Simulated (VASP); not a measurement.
Input of a VASP 6.6.1 run:

File INCAR:

```
SYSTEM = Ti
ALGO = Normal
EDIFF = 1E-6
EDIFFG = -0.01
ENCUT = 600
GGA = PS
IBRION = 2
ISIF = 3
ISMEAR = -1
LASPH = .True.
LCHARG = .False.
LREAL = .False.
LWAVE = .False.
NELM = 80
NSW = 80
PREC = Accurate
SIGMA = 0.05
```

KPOINTS

```
k-points
0
Gamma
  7 7 10
  0 0 0
```

Contents of POSCAR:

```
Ti
1.0
    4.6000000000      0.0000000000      0.0000000000
   -2.3000000000      3.9837168574      0.0000000000
    0.0000000000      0.0000000000      2.8200000000
Ti
3
Direct
    0.0000000000      0.0000000000      0.0000000000
    0.3333333333      0.6666666667      0.5000000000
    0.6666666667      0.3333333333      0.5000000000
```

Potentials or basis: VASP PAW PBE potentials, release 64 (Ti_sv).

The run is started by

```sh
$ cat potpaw_PBE.64/Ti_sv/POTCAR > POTCAR
$ mpirun -np 1 vasp_std > vasp.out
```

(1) Predict the relaxed cell.

(2) Predict the band gap on the k mesh.

(3) Predict the space group after relaxing (to 0.1 Å).

(4) Predict the relaxed volume.

## Answers

(1) a = 4.511 Å, b = 4.511 Å, c = 2.798 Å, α = 90.00°, β = 90.00°, γ = 120.00°.

(2) zero (bands 18 and 19 overlap by 0.30 eV).

(3) P6/mmm (No. 191).

(4) 16.44 Å³/atom.

Caveat: the PAW data sets were made with another functional, which shifts forces and pressure a little.

The PBEsol cell relaxation behind this (3 atoms in its input) took 5.9 min of wall time on one MPI rank of Intel Xeon Platinum 8559C (Emerald Rapids). The host was shared with other jobs.
